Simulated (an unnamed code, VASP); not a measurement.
BP in VASP and in the unnamed code

```
B P
1.0
     0.00000    2.26900    2.26900
     2.26900    0.00000    2.26900
     2.26900    2.26900    0.00000
B P
1 1
Direct
  0.00000 0.00000 0.00000
  0.25000 0.25000 0.25000
```

Alike in both runs: functional PBE; k mesh 16 × 16 × 16; occupations fermi-dirac, width 0.02 eV; no spin polarisation.

The unnamed code relaxed the structure, and its values are those at the end. VASP's run is a single point on that final structure, the one shown.

```csv
,VASP,unnamed code
version,VASP 6.6.1,unnamed code
potentials or method,"VASP PAW PBE potentials, release 64 (B, P)","plane-wave PAW, scalar-relativistic"
plane-wave cutoff (eV),500,420
valence electrons in the cell,8,8
```

The unnamed code gave:

* gap on the k mesh at the Fermi level (eV): 1.25
* pressure (GPa): 1.1

Q: Which values does VASP return?

A: gap on the k mesh at the Fermi level (eV): 1.25; pressure (GPa): 0.9.

The unnamed code's warnings: stress scf threshold loose.

Cost of the runs:

- unnamed code: 17 s of wall time on 1 thread of an Intel Xeon at 2.5 GHz (Skylake/Cascade Lake), started by `dft run input.yaml --threads 1 --pin off --max-ram 3072MiB --backend cpu --events-out ev --progress --plain --runs-dir out`.

Each time is that of a single run on a host shared with other jobs, which can slow it. The unnamed code's time covers its whole relaxation. The unnamed code was a development build. These times show the scale of the cost.
